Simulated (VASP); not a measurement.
Here is a VASP 6.6.1 calculation.

INCAR

```
SYSTEM = Co
PREC = Accurate
ENCUT = 520
EDIFF = 1E-7
ISMEAR = -1
SIGMA = 0.1
LREAL = .False.
LASPH = .True.
NELM = 100
ALGO = Normal
ISIF = 2
LWAVE = .False.
LCHARG = .False.
GGA = B5
ALDAX = 1.0
AGGAX = 1.0
AGGAC = 1.0
ALDAC = 0.0
NBANDS = 20
```

Contents of KPOINTS:

```
Automatic mesh
0
Gamma
  10 10 14
  0 0 0
```

Contents of POSCAR:

```
Co
1.0
    3.9116077701      0.0000000000      0.0000000000
   -1.9558038851      3.3875516985      0.0000000000
    0.0000000000      0.0000000000      2.4035308880
Co
3
Direct
    0.0000000000      0.0000000000      0.0000000000
    0.3333333333      0.6666666667      0.5000000000
    0.6666666667      0.3333333333      0.5000000000
```

Potentials or basis: VASP PAW PBE potentials, release 64 (Co).

Launch:

```bash
$ cat potpaw_PBE.64/Co/POTCAR > POTCAR
$ mpirun -np 1 vasp_std > vasp.out
```

(1) What does it give for the band gap on the k mesh?

(2) Estimate the pressure.

Answers

(1) zero (an odd number of electrons rules out a gap without spin polarisation).

(2) 9.0 GPa.

Caveat: the cell stands under pressure; the PAW data sets were made with another functional, which shifts forces and pressure a little; the run has no spin polarisation.

The BLYP single point behind this (3 atoms in its input) took 64 s on one MPI rank of AMD EPYC 9R45 (Zen 5). The host was shared with other jobs, which can slow a run.
